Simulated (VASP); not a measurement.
# BaO (Fm-3m) in VASP: further runs

Aim: see how the results for BaO move with the level of theory and the settings. Levels: LDA, HSE06. Tasks: single point.

Everything below comes from runs of VASP 6.6.1. Logs are shortened: lines on timing, memory, paths and dates and some standing lists are left out, and cuts for length are marked.

**1. The cell of the first run**

It takes space group Fm-3m (No. 225, cubic). The conventional cell has a = 5.434 Å, b = 5.434 Å, c = 5.434 Å, α = 90.00°, β = 90.00°, γ = 90.00°. Ba (site symmetry m-3m) has 6 O at 2.72 Å within 3.6 Å. Within 3.6 Å of O (site symmetry m-3m) lie 6 Ba at 2.72 Å.

**2. Single point, LDA**

File INCAR:

```
PREC = Accurate
ENCUT = 1340
EDIFF = 1E-6
ISMEAR = -1
SIGMA = 0.02
LREAL = F
LASPH = T
NELM = 120
ALGO = Normal
ISIF = 2
LWAVE = F
LCHARG = F
GGA = CA
NBANDS = 15
GGA_COMPAT = F
```

File KPOINTS:

```
Automatic mesh
0
Gamma
  8 8 8
```

File POSCAR:

```
BaO
1.0
    0.0000000000      2.7170923819      2.7170923819
    2.7170923819      0.0000000000      2.7170923819
    2.7170923819      2.7170923819      0.0000000000
Ba O
1 1
Direct
    0.0000000000      0.0000000000      0.0000000000
    0.5000000000      0.5000000000      0.5000000000
```

Potentials or basis: VASP PAW LDA potentials, release 64 (Ba_sv, O_h).

On the command line:

```bash
> cat potpaw_LDA.64/Ba_sv/POTCAR potpaw_LDA.64/O_h/POTCAR > POTCAR
> mpirun -np 1 vasp_std > vasp.out
```

OUTCAR:

```text
PREC = Accurate
   ENCUT = 1340
   EDIFF = 1E-6
   ISMEAR = -1
   LREAL = F
   LASPH = T
   NELM = 120
   ISIF = 2
   GGA = CA

 ion  position               nearest neighbor table
   1  0.000  0.000  0.000-   2 2.72   2 2.72   2 2.72   2 2.72   2 2.72   2 2.72
   2  0.500  0.500  0.500-   1 2.72   1 2.72   1 2.72   1 2.72   1 2.72   1 2.72

  LATTYP: Found a face centered cubic cell.
 ALAT       =     5.4341847638

  Lattice vectors:

 A1 = (   0.0000000000,   2.7170923819,   2.7170923819)
 A2 = (   2.7170923819,   0.0000000000,   2.7170923819)
 A3 = (   2.7170923819,   2.7170923819,   0.0000000000)

Analysis of symmetry for initial positions (statically):
=====================================================================
 Subroutine PRICEL returns:
 Original cell was already a primitive cell.

 Routine SETGRP: Setting up the symmetry group for a
 face centered cubic supercell.

 Subroutine GETGRP returns: Found 48 space group operations
 (whereof 48 operations were pure point group operations)
 out of a pool of 48 trial point group operations.

The static configuration has the point symmetry O_h .

Analysis of symmetry for dynamics (positions and initial velocities):
=====================================================================
 Subroutine PRICEL returns:
 Original cell was already a primitive cell.

 Routine SETGRP: Setting up the symmetry group for a
 face centered cubic supercell.

 Subroutine GETGRP returns: Found 48 space group operations
 (whereof 48 operations were pure point group operations)
 out of a pool of 48 trial point group operations.

The dynamic configuration has the point symmetry O_h .

 Subroutine INISYM returns: Found 48 space group operations
 (whereof 48 operations are pure point group operations),
 and found     1 'primitive' translations

----------------------------------------------------------------------------------------

                                     Primitive cell

  volume of cell :      40.1184

  direct lattice vectors                    reciprocal lattice vectors
     0.000000000  2.717092382  2.717092382    -0.184020243  0.184020243  0.184020243
     2.717092382  0.000000000  2.717092382     0.184020243 -0.184020243  0.184020243
     2.717092382  2.717092382  0.000000000     0.184020243  0.184020243 -0.184020243

  length of vectors
     3.842548897  3.842548897  3.842548897     0.318732410  0.318732410  0.318732410

  position of ions in fractional coordinates (direct lattice)
     0.000000000  0.000000000  0.000000000
     0.500000000  0.500000000  0.500000000

[... 87 lines left out ...]
   NELECT =      16.0000    total number of electrons
   NUPDOWN=      -1.0000    fix difference up-down
   EMIN   =  10.00;   EMAX   =-10.00  energy-range for DOS
   EFERMI =   0.00;   METHOD = LEGACY
   ISMEAR =    -1;   SIGMA  =   0.02  broadening in eV -4-tet -1-fermi 0-gaus
   EFERMI_NEDOS =   21; number of points for ismear=-14 and -15
   IALGO  =     38    algorithm
   IMIX   =      4    mixing-type and parameters
     AMIX     =   0.40;   BMIX     =  1.00
     AMIX_MAG =   1.60;   BMIX_MAG =  1.00
  volume/ion in A,a.u.               =      20.06       135.37
  Fermi-wavevector in a.u.,A,eV,Ry     =   1.205037  2.277190 19.757216  1.452114
  Thomas-Fermi vector in A             =   2.340745
   LORBIT       =      0    0 simple, 1 ext, 2 COOP (PROOUT), +10 PAW based schemes
   GGA     = CA    functional components
   LHFCALC =     F    Hartree Fock is set to
   AEXX    =    0.0000 exact exchange contribution
   IVDW    =     0    specifies the selected vdW correction
   LEPSILON=     F    determine dielectric tensor
   LRPA    =     F    only Hartree local field effects (RPA)
 non-spin polarized calculation
  energy-cutoff  :     1340.00
  volume of cell :       40.12
 maximum number of plane-waves:      4520
 NGX is ok and might be reduce to    48

 number of electron      16.0000000 magnetization

 Free energy of the ion-electron system (eV)
  ---------------------------------------------------
  ext. energy  EPLUGINS =         0.00000000
  ---------------------------------------------------
  free energy    TOTEN  =       -13.11041436 eV

  energy without entropy =      -13.11041436  energy(sigma->0) =      -13.11041436

 E-fermi :   2.5372     XC(G=0): -10.3337

 val. band max:        2.1615107212   @ k =   0.5000   0.5000   0.0000
 cond. band min:       3.7614249795   @ k =   0.5000   0.5000   0.0000
 fundamental gap:      1.5999142583
 Fermi energy:         2.5371893030

 k-point     1 :       0.0000    0.0000    0.0000
  band No.  band energies     occupation
      1     -23.6288      2.00000
      2     -12.7145      2.00000
      3      -8.0155      2.00000
      4      -8.0155      2.00000
      5      -8.0155      2.00000
      6       1.6330      2.00000
      7       1.6330      2.00000
      8       1.6330      2.00000
      9       5.7223      0.00000
     10       6.7061      0.00000
     11       6.7061      0.00000
     12       6.7061      0.00000
     13       9.1706      0.00000
     14       9.1706      0.00000
[... 401 lines left out ...]
      2     -13.4644      2.00000
      3      -8.7874      2.00000
      4      -8.7592      2.00000
      5      -8.1200      2.00000
      6       0.3238      2.00000
      7       1.0526      2.00000
      8       1.1106      2.00000
      9       6.9112      0.00000
     10       7.5433      0.00000
     11      10.1886      0.00000
     12      10.3028      0.00000
     13      12.6227      0.00000
     14      14.2083      0.00000
     15      14.5638      0.00000

 [... further k-points ...]

------------------------ aborting loop because EDIFF is reached ----------------------------------------

  FORCE on cell =-STRESS in cart. coord.  units (eV):
  Direction    XX          YY          ZZ          XY          YZ          ZX
  --------------------------------------------------------------------------------------
  -------------------------------------------------------------------------------------
  Total        0.5486441      0.5486441      0.5486441      0.0000000      0.0000000      0.0000000
  in kB       21.9107922     21.9107922     21.9107922      0.0000000      0.0000000      0.0000000
  external PRESSURE =      21.9107922 kB  Pullay stress =       0.0000000 kB

 VOLUME and BASIS-vectors are now :
 -----------------------------------------------------------------------------
  energy-cutoff  :     1340.00
  volume of cell :       40.12
      direct lattice vectors                 reciprocal lattice vectors
     0.000000000  2.717092382  2.717092382    -0.184020243  0.184020243  0.184020243
     2.717092382  0.000000000  2.717092382     0.184020243 -0.184020243  0.184020243
     2.717092382  2.717092382  0.000000000     0.184020243  0.184020243 -0.184020243

 POSITION                                       TOTAL-FORCE (eV/Angst)
 -----------------------------------------------------------------------------------
      0.00000      0.00000      0.00000        -0.000000     -0.000000     -0.000000
      2.71709      2.71709      2.71709         0.000000      0.000000      0.000000
 -----------------------------------------------------------------------------------
    total drift:                               -0.000000     -0.000000     -0.000000

  FREE ENERGIE OF THE ION-ELECTRON SYSTEM (eV)
  ---------------------------------------------------
  free  energy   TOTEN  =       -13.1104143601 eV

  energy  without entropy=      -13.1104143601  energy(sigma->0) =      -13.11041436
```

OSZICAR:

```text
N       E                     dE             d eps       ncg     rms          rms(c)
DAV:   1     0.142272987117E+03    0.14227E+03   -0.13523E+04   870   0.211E+03
DAV:   2    -0.240521250580E+01   -0.14468E+03   -0.12563E+03  1216   0.284E+02
DAV:   3    -0.153988817274E+02   -0.12994E+02   -0.12465E+02  1116   0.828E+01
DAV:   4    -0.156920816200E+02   -0.29320E+00   -0.29289E+00  1022   0.127E+01
DAV:   5    -0.156981633794E+02   -0.60818E-02   -0.60810E-02  1150   0.178E+00    0.984E+00
DAV:   6    -0.134236504685E+02    0.22745E+01   -0.81171E+00  1052   0.220E+01    0.652E+00
DAV:   7    -0.131716777002E+02    0.25197E+00   -0.72166E-01   996   0.691E+00    0.258E+00
DAV:   8    -0.131136234386E+02    0.58054E-01   -0.12911E-01  1045   0.362E+00    0.482E-01
DAV:   9    -0.131103755011E+02    0.32479E-02   -0.85692E-03  1131   0.849E-01    0.202E-01
DAV:  10    -0.131104274474E+02   -0.51946E-04   -0.12280E-03   962   0.347E-01    0.526E-02
DAV:  11    -0.131104218069E+02    0.56405E-05   -0.13478E-04   996   0.115E-01    0.217E-02
DAV:  12    -0.131104144411E+02    0.73658E-05   -0.78951E-06  1108   0.310E-02    0.385E-03
DAV:  13    -0.131104143601E+02    0.81017E-07   -0.68225E-07   646   0.687E-03
   1 F= -.13110414E+02 E0= -.13110414E+02  d E =-.342064E-10
```

It took 70 s on 1 thread of Intel Xeon Platinum 8259CL at 2.50GHz (Skylake/Cascade Lake), shared host; peak memory 0.31 GiB.

What came out:

- Free energy: -13.1104 eV
- Pressure: 2.2 GPa
- Band gap on the k mesh: 1.60 eV

Caveat: spin-orbit coupling is left out, which moves the levels of the heavy elements.

**3. Single point, HSE06**

This run uses another cell than the first one, of 21.30 Å³/atom.

File POSCAR:

```
BaO
1.0
    0.0000000000      2.7720143000      2.7720143000
    2.7720143000      0.0000000000      2.7720143000
    2.7720143000      2.7720143000      0.0000000000
Ba O
1 1
Direct
    0.0000000000      0.0000000000      0.0000000000
    0.5000000000      0.5000000000      0.5000000000
```

File INCAR.step1:

```
PREC = Accurate
ENCUT = 520
EDIFF = 1E-5
ISMEAR = -1
SIGMA = 0.02
LREAL = False
LASPH = True
NELM = 120
ALGO = Normal
ISIF = 2
LWAVE = True
GGA = PE
NBANDS = 15
GGA_COMPAT = False
KPAR = 4
```

File INCAR.step2:

```
PREC = Accurate
ENCUT = 520
EDIFF = 1E-6
ISMEAR = -1
SIGMA = 0.02
LREAL = False
LASPH = True
NELM = 120
ALGO = Normal
ISIF = 2
LWAVE = False
LCHARG = True
GGA = PE
LHFCALC = True
HFSCREEN = 0.2079
PRECFOCK = Normal
LVHAR = True
ISTART = 1
NBANDS = 15
GGA_COMPAT = False
KPAR = 4
```

KPOINTS is that of step 2.

Potentials or basis: VASP PAW PBE potentials, release 64 (Ba_sv, O).

On the command line:

```bash
> cat potpaw_PBE.64/Ba_sv/POTCAR potpaw_PBE.64/O/POTCAR > POTCAR
> cp INCAR.step1 INCAR
> mpirun -np 4 vasp_std > vasp.out
> cp INCAR.step2 INCAR
> mpirun -np 4 vasp_std > vasp.out
```

OUTCAR:

```text
PREC = Accurate
   ENCUT = 520
   EDIFF = 1E-6
   ISMEAR = -1
   LREAL = False
   LASPH = True
   NELM = 120
   ISIF = 2
   GGA = PE
   LHFCALC = True
   HFSCREEN = 0.2079
   PRECFOCK = Normal
   ISTART = 1

 ion  position               nearest neighbor table
   1  0.000  0.000  0.000-   2 2.77   2 2.77   2 2.77   2 2.77   2 2.77   2 2.77
   2  0.500  0.500  0.500-   1 2.77   1 2.77   1 2.77   1 2.77   1 2.77   1 2.77

  LATTYP: Found a face centered cubic cell.
 ALAT       =     5.5440286000

  Lattice vectors:

 A1 = (   0.0000000000,   2.7720143000,   2.7720143000)
 A2 = (   2.7720143000,   0.0000000000,   2.7720143000)
 A3 = (   2.7720143000,   2.7720143000,   0.0000000000)

Analysis of symmetry for initial positions (statically):
=====================================================================
 Subroutine PRICEL returns:
 Original cell was already a primitive cell.

 Routine SETGRP: Setting up the symmetry group for a
 face centered cubic supercell.

 Subroutine GETGRP returns: Found 48 space group operations
 (whereof 48 operations were pure point group operations)
 out of a pool of 48 trial point group operations.

The static configuration has the point symmetry O_h .

Analysis of symmetry for dynamics (positions and initial velocities):
=====================================================================
 Subroutine PRICEL returns:
 Original cell was already a primitive cell.

 Routine SETGRP: Setting up the symmetry group for a
 face centered cubic supercell.

 Subroutine GETGRP returns: Found 48 space group operations
 (whereof 48 operations were pure point group operations)
 out of a pool of 48 trial point group operations.

The dynamic configuration has the point symmetry O_h .

 Subroutine INISYM returns: Found 48 space group operations
 (whereof 48 operations are pure point group operations),
 and found     1 'primitive' translations

[... 128 lines left out ...]
   HFSCREENC=   0.2079 screening length for correlation (either q_TF or 0.3 A-1)
   ENCUTFOCK=  -1.0 apply spherical cutoff to Coloumb kernel
   IVDW    =     0    specifies the selected vdW correction
   LEPSILON=     F    determine dielectric tensor
   LRPA    =     F    only Hartree local field effects (RPA)
 non-spin polarized calculation
  energy-cutoff  :      520.00
  volume of cell :       42.60
 maximum number of plane-waves:      1174
 NGX is ok and might be reduce to    30

 number of electron      15.9999999 magnetization

 Free energy of the ion-electron system (eV)
  ---------------------------------------------------
  ext. energy  EPLUGINS =         0.00000000
  ---------------------------------------------------
  free energy    TOTEN  =       -13.86033109 eV

  energy without entropy =      -13.86033109  energy(sigma->0) =      -13.86033109

 E-fermi :   1.4012     XC(G=0):  -7.9444

 val. band max:        0.9088198505   @ k =   0.5000   0.5000   0.0000
 cond. band min:       4.1645724589   @ k =   0.5000   0.5000   0.0000
 fundamental gap:      3.2557526084
 Fermi energy:         1.4012079653

 k-point     1 :       0.0000    0.0000    0.0000
  band No.  band energies     occupation
      1     -26.5011      2.00000
      2     -15.6008      2.00000
      3      -9.9194      2.00000
      4      -9.9194      2.00000
      5      -9.9194      2.00000
      6       0.5207      2.00000
      7       0.5207      2.00000
      8       0.5207      2.00000
      9       5.7695      0.00000
     10       7.0158      0.00000
     11       7.0158      0.00000
     12       7.0158      0.00000
     13       9.3498      0.00000
     14       9.3498      0.00000
[... 401 lines left out ...]
      2     -16.1489      2.00000
      3     -10.6053      2.00000
      4     -10.5781      2.00000
      5     -10.0396      2.00000
      6      -0.7205      2.00000
      7      -0.0724      2.00000
      8      -0.0019      2.00000
      9       7.1750      0.00000
     10       7.8008      0.00000
     11      10.3132      0.00000
     12      10.3738      0.00000
     13      12.7270      0.00000
     14      14.3121      0.00000
     15      14.7082      0.00000

 [... further k-points ...]

------------------------ aborting loop because EDIFF is reached ----------------------------------------

  FORCE on cell =-STRESS in cart. coord.  units (eV):
  Direction    XX          YY          ZZ          XY          YZ          ZX
  --------------------------------------------------------------------------------------
  -------------------------------------------------------------------------------------
  Total        0.2879336      0.2879336      0.2879336      0.0000000      0.0000000     -0.0000000
  in kB       10.8289529     10.8289529     10.8289529      0.0000000      0.0000000     -0.0000000
  external PRESSURE =      10.8289529 kB  Pullay stress =       0.0000000 kB

 VOLUME and BASIS-vectors are now :
 -----------------------------------------------------------------------------
  energy-cutoff  :      520.00
  volume of cell :       42.60
      direct lattice vectors                 reciprocal lattice vectors
     0.000000000  2.772014300  2.772014300    -0.180374250  0.180374250  0.180374250
     2.772014300  0.000000000  2.772014300     0.180374250 -0.180374250  0.180374250
     2.772014300  2.772014300  0.000000000     0.180374250  0.180374250 -0.180374250

 POSITION                                       TOTAL-FORCE (eV/Angst)
 -----------------------------------------------------------------------------------
      0.00000      0.00000      0.00000        -0.000000      0.000000      0.000000
      2.77201      2.77201      2.77201         0.000000     -0.000000     -0.000000
 -----------------------------------------------------------------------------------
    total drift:                                0.000000      0.000000      0.000000

  FREE ENERGIE OF THE ION-ELECTRON SYSTEM (eV)
  ---------------------------------------------------
  free  energy   TOTEN  =       -13.8603310855 eV

  energy  without entropy=      -13.8603310855  energy(sigma->0) =      -13.86033109
```

Wall time 67 min (4 MPI ranks of Oxide Virtual Turin-like, shared host); peak memory 0.28 GiB.

What came out:

* Free energy: -13.8603 eV
* Pressure: 1.1 GPa
* Band gap on the k mesh: 3.26 eV

Caveat: the PAW data sets were made with another functional, which shifts forces and pressure a little; spin-orbit coupling is left out, which moves the levels of the heavy elements. A k mesh can miss the band edges.
